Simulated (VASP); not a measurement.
Here is a VASP 6.6.1 calculation.

Contents of INCAR:

```
ALGO = Normal
EDIFF = 1E-7
EDIFFG = -0.08
ENCUT = 600
GGA = PE
GGA_COMPAT = False
IBRION = 2
ISIF = 3
ISMEAR = 0
LASPH = True
LCHARG = False
LREAL = False
LWAVE = False
NELM = 120
NELMIN = 4
NSW = 36
PREC = Accurate
SIGMA = 0.15
```

The input KPOINTS:

```
k-points
0
Gamma
  5 5 2
```

POSCAR

```
Be2WN3
1.0
    2.9321938800      0.0000000000      0.0000000000
   -1.4660969400      2.5393543900      0.0000000000
    0.0000000000      0.0000000000      7.4849373000
Be W N
2 1 3
Direct
    0.3333333300      0.6666666700      0.1647000000
    0.6666666700      0.3333333300      0.8353000000
    0.0000000000      0.0000000000      0.5000000000
    0.3333333300      0.6666666700      0.6650000200
    0.6666666700      0.3333333300      0.3349999800
    0.0000000000      0.0000000000      0.0000000000
```

Potentials or basis: VASP PAW PBE potentials, release 64 (Be, W_sv, N).

Run with:

```bash
$ cat potpaw_PBE.64/Be/POTCAR potpaw_PBE.64/W_sv/POTCAR potpaw_PBE.64/N/POTCAR > POTCAR
$ mpirun -np 1 vasp_std > vasp.out
```

Problem. Estimate the space group after relaxing (to 0.1 Å).

Solution. P-3m1 (No. 164).

Problem. Predict the band gap on the k mesh.

Solution. Zero (an odd number of electrons rules out a gap without spin polarisation).

Problem. Predict the relaxed volume.

Solution. 8.55 Å³/atom.

Problem. Estimate the relaxed cell.

Solution. a = 2.852 Å, b = 2.852 Å, c = 7.288 Å, α = 90.00°, β = 90.00°, γ = 120.00°.

The path:
```
step  energy change (eV)  largest force (eV/Å)  pressure (GPa)  volume (Å³)
   1              0.0000                2.2225          -17.90        55.73
   2             -0.7627                2.2824           17.71        47.77
   3             -0.7675                2.2017           15.02        48.19
   4             -1.3198                1.5130            9.79        47.48
   5             -1.3987                1.1602            8.37        47.12
   6             -1.6233                1.3697           -0.25        48.81
   7             -1.7284                1.5642           -8.68        50.85
   8             -1.8567                0.7435           -1.99        50.56
   9             -1.8625                0.4741           -0.10        50.49
  10             -1.9088                0.2236            1.82        50.46
  11             -1.9291                0.1387            4.50        50.40
  12             -1.9403                0.1669           -0.68        51.42
  13             -1.9410                0.1300            0.29        51.22
  14             -1.9425                0.0763            0.10        51.33
```

Caveat: the k points lie up to 0.51 Å⁻¹ apart in the final cell, too coarse for converged energies and pressures of a metal; spin-orbit coupling is left out, which moves the levels of the heavy elements; an odd number of electrons without spin polarisation forces a metal; a magnetic or distorted state may lie lower; the relaxation stopped at a loose force limit of 0.08 eV/Å, so its end isn't a converged minimum.

Time and hardware: the PBE cell relaxation behind this (6 atoms in its input) took 2.7 min on one MPI rank of Intel Xeon 8481C. The host was shared, so the time is rough.
